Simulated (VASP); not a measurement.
# Y (P6_3/mmc) in VASP: a series of runs

Y is run at these levels: PBE; tasks: single point, relaxation of cell and atoms.

All numbers are computed with VASP 6.6.1; they aren't measurements. Logs are shortened: lines on timing, memory, paths and dates and some standing lists are left out, and cuts for length are marked.

### 1 The cell of the first run

It takes space group P6_3/mmc (No. 194, hexagonal). Conventional cell: a = 3.708 Å, b = 3.708 Å, c = 11.900 Å, α = 90.00°, β = 90.00°, γ = 120.00°. Y (site symmetry -3m) has 12 Y at 3.67 to 3.71 Å within 4.8 Å. Y (site symmetry -6m2) has 12 Y at 3.67 to 3.71 Å within 4.8 Å.

### 2 Single point, PBE

INCAR

```
SYSTEM = Y
PREC = Accurate ; ENCUT = 520
EDIFF = 1E-7 ; ISMEAR = 0
SIGMA = 0.1 ; LREAL = .False.
LASPH = .True. ; NELM = 80
ALGO = Fast ; ISIF = 2
LWAVE = .False. ; LCHARG = .False.
GGA = PE ; NBANDS = 30
```

KPOINTS

```
regular mesh
0
Gamma
  15 15 4
  0 0 0
```

POSCAR

```
Y
1.0
    3.7078041279      0.0000000000      0.0000000000
   -1.8539020640      3.2110525671      0.0000000000
    0.0000000000      0.0000000000     11.8995996528
Y
4
Direct
    0.0000000000      0.0000000000      0.0000000000
    0.3333333333      0.6666666667      0.2500000000
    0.0000000000      0.0000000000      0.5000000000
    0.6666666667      0.3333333333      0.7500000000
```

Potentials or basis: VASP PAW PBE potentials, release 64 (Y_sv).

Run with:

```console
> cat potpaw_PBE.64/Y_sv/POTCAR > POTCAR
> mpirun -np 1 vasp_std > vasp.out
```

OUTCAR:

```text
SYSTEM = Y
   PREC = Accurate
   ENCUT = 520
   EDIFF = 1E-7
   ISMEAR = 0
   LREAL = .False.
   LASPH = .True.
   NELM = 80
   ISIF = 2
   GGA = PE

 ion  position               nearest neighbor table
   1  0.000  0.000  0.000-   2 3.67   4 3.67   4 3.67   2 3.67   4 3.67   2 3.67
   2  0.333  0.667  0.250-   1 3.67   3 3.67   1 3.67   3 3.67   1 3.67   3 3.67
   3  0.000  0.000  0.500-   2 3.67   4 3.67   4 3.67   2 3.67   4 3.67   2 3.67
   4  0.667  0.333  0.750-   1 3.67   3 3.67   1 3.67   3 3.67   1 3.67   3 3.67

  LATTYP: Found a hexagonal cell.
 ALAT       =     3.7078041279
 C/A-ratio  =     3.2093388006

  Lattice vectors:

 A1 = (   3.7078041279,   0.0000000000,   0.0000000000)
 A2 = (  -1.8539020640,   3.2110525671,   0.0000000000)
 A3 = (   0.0000000000,   0.0000000000,  11.8995996528)

Analysis of symmetry for initial positions (statically):
=====================================================================
 Subroutine PRICEL returns:
 Original cell was already a primitive cell.

 Routine SETGRP: Setting up the symmetry group for a
 hexagonal supercell.

 Subroutine GETGRP returns: Found 24 space group operations
 (whereof 12 operations were pure point group operations)
 out of a pool of 24 trial point group operations.

The static configuration has the point symmetry D_3d.
 The point group associated with its full space group is D_6h.

Analysis of symmetry for dynamics (positions and initial velocities):
=====================================================================
 Subroutine PRICEL returns:
 Original cell was already a primitive cell.

 Routine SETGRP: Setting up the symmetry group for a
 hexagonal supercell.

 Subroutine GETGRP returns: Found 24 space group operations
 (whereof 12 operations were pure point group operations)
 out of a pool of 24 trial point group operations.

The dynamic configuration has the point symmetry D_3d.
 The point group associated with its full space group is D_6h.

 Subroutine INISYM returns: Found 24 space group operations
 (whereof 12 operations are pure point group operations),
 and found     1 'primitive' translations

----------------------------------------------------------------------------------------

                                     Primitive cell

  volume of cell :     141.6761

  direct lattice vectors                    reciprocal lattice vectors
     3.707804128  0.000000000  0.000000000     0.269701410  0.155712181  0.000000000
    -1.853902064  3.211052567  0.000000000     0.000000000  0.311424363  0.000000000
     0.000000000  0.000000000 11.899599653     0.000000000  0.000000000  0.084036441

  length of vectors
     3.707804128  3.707804128 11.899599653     0.311424363  0.311424363  0.084036441

  position of ions in fractional coordinates (direct lattice)
     0.000000000  0.000000000  0.000000000
     0.333333333  0.666666667  0.250000000
     0.000000000  0.000000000  0.500000000
     0.666666667  0.333333333  0.750000000

  ion indices of the primitive-cell ions
   primitive index   ion index
                 1           1
                 2           2
                 3           3
                 4           4

----------------------------------------------------------------------------------------

 KPOINTS: regular mesh

Automatic generation of k-mesh.
 Grid dimensions read from file:
 generate k-points for:   15   15    4

 Generating k-lattice:

  Cartesian coordinates                     Fractional coordinates (reciprocal lattice)
     0.017980094  0.010380812  0.000000000     0.066666667 -0.000000000  0.000000000
     0.000000000  0.020761624  0.000000000     0.000000000  0.066666667  0.000000000
     0.000000000  0.000000000  0.021009110     0.000000000  0.000000000  0.250000000

  Length of vectors
     0.020761624  0.020761624  0.021009110

  Shift w.r.t. Gamma in fractional coordinates (k-lattice)
     0.000000000  0.000000000  0.000000000

 Subroutine IBZKPT returns following result:
 ===========================================

 Found     81 irreducible k-points:

 Following reciprocal coordinates:
            Coordinates               Weight
  0.000000  0.000000  0.000000      1.000000
  0.066667 -0.000000  0.000000      6.000000
  0.133333 -0.000000  0.000000      6.000000
  0.200000 -0.000000  0.000000      6.000000
  0.266667 -0.000000  0.000000      6.000000
  0.333333 -0.000000  0.000000      6.000000
[... 16 lines left out ...]
  0.333333  0.200000  0.000000     12.000000
  0.400000  0.200000  0.000000      6.000000
 [... further k-points ...]
   k-points           NKPTS =     81   k-points in BZ     NKDIM =     81   number of bands    NBANDS=     30
   number of dos      NEDOS =    301   number of ions     NIONS =      4
   total plane-waves  NPLWV =  70560
   dimension x,y,z NGX =    28 NGY =   28 NGZ =   90
   dimension x,y,z NGXF=    56 NGYF=   56 NGZF=  180
   ions per type =               4
[... 50 lines left out ...]
   NGX = 13   NGY = 13   NGZ = 45

 number of electron      44.0000003 magnetization

 Free energy of the ion-electron system (eV)
  ---------------------------------------------------
  ext. energy  EPLUGINS =         0.00000000
  ---------------------------------------------------
  free energy    TOTEN  =       -25.59198277 eV

  energy without entropy =      -25.55322897  energy(sigma->0) =      -25.57260587

 E-fermi :   2.6772     XC(G=0):  -9.1403

 val. band max:        2.6770944077   @ k =   0.4000  -0.0000   0.2500
 cond. band min:       2.6873779907   @ k =   0.3333   0.2667   0.0000
 fundamental gap:      0.0102835830
 Fermi energy:         2.6771517940

 k-point     1 :       0.0000    0.0000    0.0000
  band No.  band energies     occupation
      1     -40.2233      2.00000
      2     -40.2055      2.00000
      3     -40.1912      2.00000
      4     -40.1733      2.00000
      5     -20.4020      2.00000
      6     -20.2008      2.00000
[... 22 lines left out ...]
     29       4.6048      0.00000
     30       4.6166      0.00000

 k-point     2 :       0.0667   -0.0000    0.0000
  band No.  band energies     occupation
      1     -40.2216      2.00000
      2     -40.2043      2.00000
      3     -40.1901      2.00000
      4     -40.1726      2.00000
      5     -20.3959      2.00000
      6     -20.2026      2.00000
[... 22 lines left out ...]
     29       4.6678      0.00000
     30       4.6810      0.00000

 k-point     3 :       0.1333   -0.0000    0.0000
  band No.  band energies     occupation
      1     -40.2170      2.00000
      2     -40.2010      2.00000
      3     -40.1867      2.00000
      4     -40.1706      2.00000
      5     -20.3784      2.00000
      6     -20.2102      2.00000
[... 22 lines left out ...]
     29       4.6191      0.00000
     30       4.8965      0.00000

 k-point     4 :       0.2000   -0.0000    0.0000
  band No.  band energies     occupation
      1     -40.2100      2.00000
      2     -40.1961      2.00000
      3     -40.1818      2.00000
      4     -40.1677      2.00000
      5     -20.3514      2.00000
      6     -20.2288      2.00000
[... 22 lines left out ...]
     29       4.7850      0.00000
     30       4.8178      0.00000

 k-point     5 :       0.2667   -0.0000    0.0000
  band No.  band energies     occupation
      1     -40.2017      2.00000
      2     -40.1904      2.00000
      3     -40.1761      2.00000
      4     -40.1648      2.00000
      5     -20.3211      2.00000
      6     -20.2605      2.00000
[... 22 lines left out ...]
     29       4.5439      0.00000
     30       5.0907      0.00000
[... 526 lines left out ...]
     29       4.5635      0.00000
     30       4.7413      0.00000

 k-point    22 :       0.2667    0.2000    0.0000
  band No.  band energies     occupation
      1     -40.1845      2.00000
      2     -40.1797      2.00000
      3     -40.1654      2.00000
      4     -40.1606      2.00000
      5     -20.3213      2.00000
      6     -20.3183      2.00000
[... 22 lines left out ...]
     29       4.5579      0.00000
     30       4.7747      0.00000

 k-point    23 :       0.3333    0.2000    0.0000
  band No.  band energies     occupation
      1     -40.1794      2.00000
      2     -40.1770      2.00000
      3     -40.1626      2.00000
      4     -40.1602      2.00000
      5     -20.3394      2.00000
      6     -20.3325      2.00000
[... 22 lines left out ...]
     29       4.6221      0.00000
     30       5.0049      0.00000

 k-point    24 :       0.4000    0.2000    0.0000
  band No.  band energies     occupation
      1     -40.1775      2.00000
      2     -40.1760      2.00000
      3     -40.1617      2.00000
      4     -40.1602      2.00000
      5     -20.3461      2.00000
      6     -20.3373      2.00000
[... 22 lines left out ...]
     29       4.6768      0.00000
     30       5.1466      0.00000

 [... further k-points ...]

------------------------ aborting loop because EDIFF is reached ----------------------------------------

  FORCE on cell =-STRESS in cart. coord.  units (eV):
  Direction    XX          YY          ZZ          XY          YZ          ZX
  --------------------------------------------------------------------------------------
  -------------------------------------------------------------------------------------
  Total       -2.7064053     -2.7064053     -2.7217614      0.0000000     -0.0000000     -0.0000000
  in kB      -30.6060212    -30.6060212    -30.7796793      0.0000000     -0.0000000     -0.0000000
  external PRESSURE =     -30.6639072 kB  Pullay stress =       0.0000000 kB

 VOLUME and BASIS-vectors are now :
 -----------------------------------------------------------------------------
  energy-cutoff  :      520.00
  volume of cell :      141.68
      direct lattice vectors                 reciprocal lattice vectors
     3.707804128  0.000000000  0.000000000     0.269701410  0.155712181  0.000000000
    -1.853902064  3.211052567  0.000000000     0.000000000  0.311424363  0.000000000
     0.000000000  0.000000000 11.899599653     0.000000000  0.000000000  0.084036441

 POSITION                                       TOTAL-FORCE (eV/Angst)
 -----------------------------------------------------------------------------------
      0.00000      0.00000      0.00000         0.000000      0.000000     -0.000000
     -0.00000      2.14070      2.97490         0.000000     -0.000000     -0.000000
      0.00000      0.00000      5.94980         0.000000      0.000000     -0.000000
      1.85390      1.07035      8.92470        -0.000000      0.000000      0.000000
 -----------------------------------------------------------------------------------
    total drift:                                0.000000     -0.000000      0.000000

  FREE ENERGIE OF THE ION-ELECTRON SYSTEM (eV)
  ---------------------------------------------------
  free  energy   TOTEN  =       -25.5919827734 eV

  energy  without entropy=      -25.5532289670  energy(sigma->0) =      -25.57260587
```

It took 12 min on 1 thread of Intel Xeon Platinum 8488C (Sapphire Rapids), shared host; peak memory 0.44 GiB.

What came out:

- Free energy: -25.5920 eV
- Pressure: -3.1 GPa
- Band gap on the k mesh: zero (bands 22 and 23 overlap by 1.17 eV)

Caveat: the cell stands under tension.

### 3 Relaxation of cell and atoms, PBE, target pressure 60 GPa, at which the enthalpy is minimised

This run uses another cell than the first one, of 19.98 Å³/atom.

INCAR

```
ALGO     = Fast           # electronic algorithm
EDIFF    = 1E-6           # SCF threshold, eV
EDIFFG   = -0.008         # ionic threshold
ENCUT    = 600            # plane-wave cutoff, eV
GGA      = PE             # functional
IBRION   = 2              # ionic algorithm
ISIF     = 3              # what is computed and relaxed
ISMEAR   = 0              # smearing method
LASPH    = True           # aspherical terms in the spheres
LCHARG   = False          # write CHGCAR
LREAL    = False          # projectors in reciprocal space
LWAVE    = False          # write WAVECAR
NELM     = 80             # most SCF steps
NSW      = 70             # ionic steps
PREC     = Accurate       # precision mode
PSTRESS  = 600.0        
SIGMA    = 0.1            # smearing width, eV
```

KPOINTS

```
k-points
0
Gamma
  15 15 4
```

POSCAR

```
Y
1.0
    3.0646151339      0.0000000000      0.0000000000
   -1.5323075669      2.6540345588      0.0000000000
    0.0000000000      0.0000000000      9.8256621113
Y
4
Direct
    0.0000000000      0.0000000000      0.0000000000
    0.3333333333      0.6666666667      0.2500000000
    0.0000000000      0.0000000000      0.5000000000
    0.6666666667      0.3333333333      0.7500000000
```

Potentials or basis: VASP PAW PBE potentials, release 64 (Y_sv).

Run with:

```console
> cat potpaw_PBE.64/Y_sv/POTCAR > POTCAR
> mpirun -np 1 vasp_std > vasp.out
```

Run time: 38 min. Hardware: 1 thread of Intel Xeon Platinum 8488C (Sapphire Rapids), shared host; peak memory 0.38 GiB.

The run converged. Its results:

* Free energy: -18.3816 eV
* Relaxed volume: 17.63 Å³/atom
* Relaxed cell: a = 2.942 Å, b = 2.942 Å, c = 9.405 Å, α = 90.00°, β = 90.00°, γ = 120.00°
* Space group after relaxing (to 0.1 Å): P6_3/mmc (No. 194)
* Energy change on relaxing (the run minimises the enthalpy): +723.3 meV/atom
* Ionic steps: 10
* Pressure after relaxing: 60.0 GPa
* Band gap on the k mesh: zero (bands 22 and 23 overlap by 2.20 eV)

Stress tensor (GPa, compression positive):
```
59.94  0.00  0.00
 0.00 59.94  0.00
 0.00  0.00 60.05
```

The path:
```tsv
step	energy change (eV)	largest force (eV/Å)	pressure (GPa)	volume (Å³)
1	0.0000	0.0000	39.94	79.92
2	11.9249	0.0000	129.36	54.34
3	2.6007	0.0000	57.90	71.30
4	2.8595	0.0000	59.77	70.60
5	2.9264	0.0000	60.22	70.42
6	2.8451	0.0000	59.61	70.64
7	2.8802	0.0000	59.93	70.54
8	2.8771	0.0000	59.89	70.55
9	2.8784	0.0000	59.87	70.55
10	2.8932	0.0000	59.98	70.51
```

Final structure:
```
Y
1.0
     2.94224    0.00000    0.00000
    -1.47112    2.54806    0.00000
     0.00000    0.00000    9.40473
Y
4
Direct
  0.00000 0.00000 0.00000
  0.33333 0.66667 0.25000
  0.00000 0.00000 0.50000
  0.66667 0.33333 0.75000
```

Levels at points of the mesh, in eV from the Fermi level:
```csv
k point,band 19,band 20,band 21,band 22,band 23,band 24,band 25,band 26
"(0.00, 0.00, 0.00)",-2.73,-2.72,1.34,1.43,1.65,1.65,1.79,1.79
"(0.00, 0.00, 0.50)",-2.82,-2.82,1.68,1.68,1.89,1.89,1.89,1.89
```

Caveat: the cell is relaxed towards a set pressure, so the run minimises the enthalpy, not the energy.

### 4 Relaxation of cell and atoms, PBE, target pressure 30 GPa, at which the enthalpy is minimised

This run uses another cell than the first one, of 23.21 Å³/atom.

INCAR

```
ALGO = Fast
EDIFF = 1E-7
EDIFFG = -0.008
ENCUT = 600
GGA = PE
IBRION = 2
ISIF = 3
ISMEAR = 0
LASPH = T
LCHARG = F
LREAL = F
LWAVE = F
NELM = 100
NSW = 70
PREC = Accurate
PSTRESS = 300.0
SIGMA = 0.1
```

KPOINTS is that of step 3.

POSCAR

```
Y
1.0
    3.2190591057      0.0000000000      0.0000000000
   -1.6095295528      2.7877869618      0.0000000000
    0.0000000000      0.0000000000     10.3473062433
Y
4
Direct
    0.0000000000      0.0000000000      0.0000000000
    0.3333333333      0.6666666667      0.2500000000
    0.0000000000      0.0000000000      0.5000000000
    0.6666666667      0.3333333333      0.7500000000
```

Run with:

```console
> cat potpaw_PBE.64/Y_sv/POTCAR > POTCAR
> mpirun -np 1 vasp_std > vasp.out
```

It took 50 min on 1 thread of Intel Xeon Platinum 8488C (Sapphire Rapids), shared host; peak memory 0.43 GiB.

Results (log left out):

```
Free energy                                                : -22.6701 eV
Relaxed volume                                             : 21.58 Å³/atom
Relaxed cell                                               : a = 3.144 Å, b = 3.144 Å, c = 10.084 Å, α = 90.00°, β = 90.00°, γ = 120.00°
Space group after relaxing (to 0.1 Å)                      : P6_3/mmc (No. 194)
Energy change on relaxing (the run minimises the enthalpy) : +262.8 meV/atom
Ionic steps                                                : 8
Pressure after relaxing                                    : 30.0 GPa
Band gap on the k mesh                                     : zero (bands 22 and 23 overlap by 2.15 eV)
```

Step by step:
| step | energy change (eV) | largest force (eV/Å) | pressure (GPa) | volume (Å³) |
| --- | --- | --- | --- | --- |
| 1 | 0.0000 | 0.0000 | 22.00 | 92.86 |
| 2 | 2.9073 | 0.0000 | 43.14 | 78.14 |
| 3 | 1.0215 | 0.0000 | 29.78 | 86.50 |
| 4 | 1.0514 | 0.0000 | 29.98 | 86.34 |
| 5 | 1.0752 | 0.0000 | 30.18 | 86.21 |
| 6 | 1.0253 | 0.0000 | 29.81 | 86.48 |
| 7 | 1.0453 | 0.0000 | 29.95 | 86.37 |
| 8 | 1.0511 | 0.0000 | 30.00 | 86.34 |

Final structure:
```
Y
1.0
     3.14436    0.00000    0.00000
    -1.57218    2.72309    0.00000
     0.00000    0.00000   10.08359
Y
4
Direct
  0.00000 0.00000 0.00000
  0.33333 0.66667 0.25000
  0.00000 0.00000 0.50000
  0.66667 0.33333 0.75000
```

Levels at points of the mesh, in eV from the Fermi level:
```csv
k point,band 19,band 20,band 21,band 22,band 23,band 24,band 25,band 26
"(0.00, 0.00, 0.00)",-3.08,-2.59,1.02,1.09,1.78,1.78,1.89,1.89
"(0.00, 0.00, 0.50)",-2.55,-2.55,1.71,1.71,1.85,1.85,1.97,1.97
```

Caveat: the cell is relaxed towards a set pressure, so the run minimises the enthalpy, not the energy.

### 5 Single point, PBE (strain along c alone, the other axes held: -2.0 %)

INCAR

```
SYSTEM = Y
  PREC = Accurate
  ENCUT = 500
  EDIFF = 1E-6
  ISMEAR = 0
  SIGMA = 0.1
  LREAL = .False.
  LASPH = .True.
  NELM = 120
  ALGO = Normal
  ISIF = 2
  LWAVE = .False.
  LCHARG = .False.
  GGA = PE
  NBANDS = 30
  GGA_COMPAT = .False.
```

KPOINTS

```
regular mesh
0
Gamma
  18 18 6
  0 0 0
```

POSCAR

```
Y
1.0
    3.5982311589      0.0000000000      0.0000000000
   -1.7991155795      3.1161595923      0.0000000000
    0.0000000000      0.0000000000     11.3519012169
Y
4
Direct
    0.0000000000      0.0000000000      0.0000000000
    0.3333333333      0.6666666667      0.2500000000
    0.0000000000      0.0000000000      0.5000000000
    0.6666666667      0.3333333333      0.7500000000
```

Run with:

```console
> cat potpaw_PBE.64/Y_sv/POTCAR > POTCAR
> mpirun -np 1 vasp_std > vasp.out
```

It took 15 min on 1 thread of Oxide Virtual Turin-like, shared host; peak memory 0.51 GiB.

It converged, with:

* Free energy: -25.7056 eV
* Pressure: 0.7 GPa
* Band gap on the k mesh: zero (bands 22 and 23 overlap by 1.36 eV)

Stress tensor (GPa, compression positive):
```
0.27 0.00 0.00
0.00 0.27 0.00
0.00 0.00 1.52
```

Levels at points of the mesh, in eV from the Fermi level:
```tsv
k point	band 20	band 21	band 22	band 23	band 24	band 25
(0.00, 0.00, 0.00)	-1.93	0.86	0.92	0.93	1.58	1.58
(0.50, 0.00, 0.00)	-1.21	-0.56	-0.42	-0.28	0.41	0.83
(0.00, 0.00, 0.50)	-2.26	0.67	0.67	1.63	1.63	1.72
(0.50, 0.00, 0.50)	-1.51	-0.65	-0.65	0.27	0.27	1.38
```

Caveat: the cell differs from its parent crystal (strain along c alone, the other axes held: -2.0 %).

### 6 Summary

| task | cell | k mesh | cutoff (eV) | gap on the mesh (eV) | pressure (GPa) |
| --- | --- | --- | --- | --- | --- |
| single point | a = 3.708, b = 3.708, c = 11.900 Å, angles 90.0, 90.0, 120.0°, 4 atoms | 15 × 15 × 4 | 520 | none | -3.1 |
| relaxation of cell and atoms | relaxed to 60 GPa from a = 3.065, b = 3.065, c = 9.826 Å, angles 90.0, 90.0, 120.0°, 4 atoms | 15 × 15 × 4 | 600 | none | 60.0 |
| relaxation of cell and atoms | relaxed to 30 GPa from a = 3.219, b = 3.219, c = 10.347 Å, angles 90.0, 90.0, 120.0°, 4 atoms | 15 × 15 × 4 | 600 | none | 30.0 |
| single point | a = 3.598, b = 3.598, c = 11.352 Å, angles 90.0, 90.0, 120.0°, 4 atoms | 18 × 18 × 6 | 500 | none | 0.7 |

Alike in all rows: level PBE; potentials or basis VASP PAW PBE potentials, release 64 (Y_sv); no spin polarisation; smearing gaussian 0.1 eV.

Caveats: the cell is relaxed towards a set pressure, so the run minimises the enthalpy, not the energy (at least some runs); the cell stands under tension (at least some runs).

Absolute energies hang on the potentials; compare differences alone.
